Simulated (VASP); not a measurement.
Set up this calculation in VASP 6.6.1, as the native input.

| Quantity | Value |
| --- | --- |
| Task | electric field gradients |
| Functional | PBE |
| Potentials or basis | VASP PAW PBE potentials, release 64 (W_sv) |
| Cutoff | 520 eV |
| k mesh | 14 × 14 × 14 |
| Occupations | fermi-dirac, width 0.08 eV |
| Spin | no spin polarisation |
| Dipole correction | no |
| Further INCAR settings | ALGO = Normal; EDIFF = 1e-08; NBANDS = 13 |

The structure of W lies in POSCAR:

```
W
1.0
   -1.6028164030      1.6028164030      1.6028164030
    1.6028164030     -1.6028164030      1.6028164030
    1.6028164030      1.6028164030     -1.6028164030
W
1
Direct
    0.0000000000      0.0000000000      0.0000000000
```

This cell differs from its parent crystal: volume scaled by 1.02.

One way to write it, as run:

INCAR

```
ALGO     = Normal         # electronic algorithm
EDIFF    = 1E-8           # SCF threshold, eV
ENCUT    = 520            # plane-wave cutoff, eV
GGA      = PE             # functional
ISIF     = 2              # what is computed and relaxed
ISMEAR   = -1             # smearing method
LASPH    = T              # aspherical terms in the spheres
LCHARG   = F              # write CHGCAR
LEFG     = T            
LREAL    = F              # projectors in reciprocal space
LWAVE    = F              # write WAVECAR
NBANDS   = 13             # bands
NELM     = 80             # most SCF steps
PREC     = Accurate       # precision mode
SIGMA    = 0.08           # smearing width, eV
```

KPOINTS

```
k-points
0
Gamma
  14 14 14
```

Potentials or basis: VASP PAW PBE potentials, release 64 (W_sv).

Command:

```bash
$ cat potpaw_PBE.64/W_sv/POTCAR > POTCAR
$ mpirun -np 1 vasp_std > vasp.out
```

It gave:

The pressure is -5.3 GPa and the band gap on the k mesh is zero (band 7 reaches 15.78 eV, above the bottom of band 8 at 9.72 eV).

Caveat: without QUAD_EFG the Cq values of the log hold for a quadrupole moment of 1 mb, not for the nuclei; spin-orbit coupling is left out, which moves the levels of the heavy elements.

Wall time 12 s on 1 thread of Intel(R) Xeon(R) Platinum 8488C (Sapphire Rapids), with other jobs on the host, peak memory 0.15 GiB.
